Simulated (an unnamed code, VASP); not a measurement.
## Cd2SeO: VASP beside the unnamed code

POSCAR

```
Cd2SeO
1.0
    3.7811468703      0.0000000000      0.0000000000
    0.0000000000      3.7811468703      0.0000000000
    0.0000000000      0.0000000000      5.9131514706
O Cd Se
1 2 1
Direct
    0.0000000000      0.0000000000      0.0000000000
    0.0000000000      0.5000000000      0.8016166177
    0.5000000000      0.0000000000      0.1983833823
    0.5000000000      0.5000000000      0.5000000000
```

Contents of INCAR.step1:

```
SYSTEM = Cd2SeO
PREC = Accurate ; ENCUT = 520
ISMEAR = -1 ; SIGMA = 0.02
LREAL = .False. ; LASPH = .True.
NELM = 100 ; NBANDS = 26
GGA = PE ; ALGO = Normal
EDIFF = 1E-4 ; LWAVE = .True.
LCHARG = .False.
```

The input INCAR.step2:

```
SYSTEM = Cd2SeO
PREC = Accurate ; ENCUT = 520
EDIFF = 1E-6 ; ISMEAR = -1
SIGMA = 0.02 ; LREAL = .False.
LASPH = .True. ; NELM = 100
ALGO = Normal ; ISIF = 2
LWAVE = .False. ; LCHARG = .True.
METAGGA = R2SCAN ; LMIXTAU = .True.
LELF = .True. ; LVHAR = .True.
NBANDS = 26 ; ISTART = 1
```

File KPOINTS:

```
regular mesh
0
Gamma
  6 6 6
  0 0 0
```

Input for the unnamed code:

```yaml
crystal:
  lattice:
    - [3.7811468703, 0.0, 0.0]
    - [0.0, 3.7811468703, 0.0]
    - [0.0, 0.0, 5.9131514706]
  atoms:
    - { symbol: O, position: [0.0, 0.0, 0.0] }
    - { symbol: Cd, position: [0.0, 0.5, 0.8016166177] }
    - { symbol: Se, position: [0.5, 0.5, 0.5] }
    - { symbol: Cd, position: [0.5, 0.0, 0.1983833823] }
kpoints:
  mp_grid: { grid: [6, 6, 6] }
  band_path:
    path:
      - [0.0, 0.0, 0.0]
      - [0.0, 0.5, 0.0]
      - [0.5, 0.5, 0.0]
      - [0.0, 0.0, 0.5]
      - [0.0, 0.5, 0.5]
      - [0.5, 0.5, 0.5]
      - [0.0, 0.0, 0.162598]
    npoints: 1
hamiltonian:
  xc: r2scan
scf:
  occupations: { method: fermi_dirac, width: 0.02 }
  n_extra_bands: 5
output:
  forces: true
  stress: true
  eigenvalues: true
```

Change from the starting cell: epitaxial_xy strain -5.9%.

Alike in both runs: task single point; functional r2SCAN; k mesh 6 × 6 × 6; occupations fermi-dirac, width 0.02 eV; no spin polarisation.

```csv
,VASP,unnamed code
version,VASP 6.6.1,unnamed code
potentials or method,"VASP PAW PBE potentials, release 64 (O, Cd, Se)","plane waves, PAW"
plane-wave cutoff (eV),520,500
valence electrons in the cell,36,62
```

VASP gave:

| Quantity | Value |
| --- | --- |
| pressure (GPa) | 2.8 |
| rms of the force components (eV/Å) | 0.027 |

Q: Which values does the unnamed code return?

A: Pressure (GPa): 2.1; rms of the force components (eV/Å): 0.005.

VASP's potentials were made for PBE, not for r2SCAN. The functional is the same, so the differences come from potentials, cutoffs and numerics. VASP's potentials hold 36 valence electrons a cell and the unnamed code's 62, so a difference there can come from the potentials and not from the codes.

Run times:

- unnamed code: 4.1 s of wall time on 4 threads (processor not recorded), started by `dft run input.yaml --threads 4 --pin off --max-ram 3686MiB --backend cpu --events-out ev --progress --plain --runs-dir out`.

Each run was timed once on a shared host, so it is rough. A time includes anything else that the run computed. The unnamed code was a development build. These times show the scale of the cost.
